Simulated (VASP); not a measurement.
A run of VASP 6.6.1:

File INCAR:

```
SYSTEM = MgBr2
PREC = Accurate
ENCUT = 520
EDIFF = 1E-6
ISMEAR = 0
SIGMA = 0.05
LREAL = .FALSE.
LASPH = .TRUE.
NELM = 120
ALGO = Normal
ISIF = 2
LWAVE = .FALSE.
LCHARG = .FALSE.
LDIPOL = .TRUE.
IDIPOL = 3
DIPOL = 0.5 0.5 0.500
GGA = CA
NBANDS = 25
GGA_COMPAT = .FALSE.
NELMDL = -8
```

File KPOINTS:

```
regular mesh
0
G
  6 6 1
  0 0 0
```

The input POSCAR:

```
MgBr2
1.0
    3.8100013907      0.0000000000      0.0000000000
   -1.9050006954      3.2995579928      0.0000000000
    0.0000000000      0.0000000000     24.3900000000
Br Mg
4 2
Direct
    0.6666666667      0.3333333334      0.3075030750
    0.3333333333      0.6666666666      0.4358343583
    0.6666666667      0.3333333334      0.5641656417
    0.3333333333      0.6666666666      0.6924969250
    0.0000000000      0.0000000000      0.3716687167
    0.0000000000      0.0000000000      0.6283312833
```

Potentials or basis: VASP PAW LDA potentials, release 64 (Br, Mg).

Launch:

```console
$ cat potpaw_LDA.64/Br/POTCAR potpaw_LDA.64/Mg/POTCAR > POTCAR
$ mpirun -np 1 vasp_std > vasp.out
```

Hardware: 1 thread of Intel Xeon 8481C (shared host).

Problem. Estimate the wall time of this run.

Solution. Wall time 99 s on 1 thread of Intel Xeon 8481C, with other jobs on the host, peak memory 0.3 GiB. Counts: scf iterations 16, k points 7.
